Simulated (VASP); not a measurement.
Input of a VASP 6.6.1 run:

INCAR

```
PREC = Accurate
ENCUT = 600
EDIFF = 1E-6
ISMEAR = 0
SIGMA = 0.02
LREAL = F
LASPH = T
NELM = 120
ALGO = Normal
ISIF = 2
LWAVE = F
LCHARG = F
GGA = PE
NBANDS = 21
GGA_COMPAT = F
```

KPOINTS

```
Automatic mesh
0
Gamma
  8 8 8
```

POSCAR

```
PbF2
1.0
    0.0000000000      3.0003620110      3.0003620110
    3.0003620110      0.0000000000      3.0003620110
    3.0003620110      3.0003620110      0.0000000000
Pb F
1 2
Direct
    0.0000000000      0.0000000000      0.0000000000
    0.2500000000      0.2500000000      0.2500000000
    0.7500000000      0.7500000000      0.7500000000
```

Potentials or basis: VASP PAW PBE potentials, release 64 (Pb_d, F).

Run with:

```console
$ cat potpaw_PBE.64/Pb_d/POTCAR potpaw_PBE.64/F/POTCAR > POTCAR
$ mpirun -np 1 vasp_std > vasp.out
```

Estimate the band gap on the k mesh.

4.42 eV (least direct gap 4.56 eV).

What does it give for the pressure?

-0.2 GPa.

Caveat: spin-orbit coupling is left out, which moves the levels of the heavy elements. A k mesh can miss the band edges.

Run time: the PBE single point behind this (3 atoms in its input) took 72 s of wall time on one MPI rank of Intel Xeon 8481C. The host was shared with other jobs.
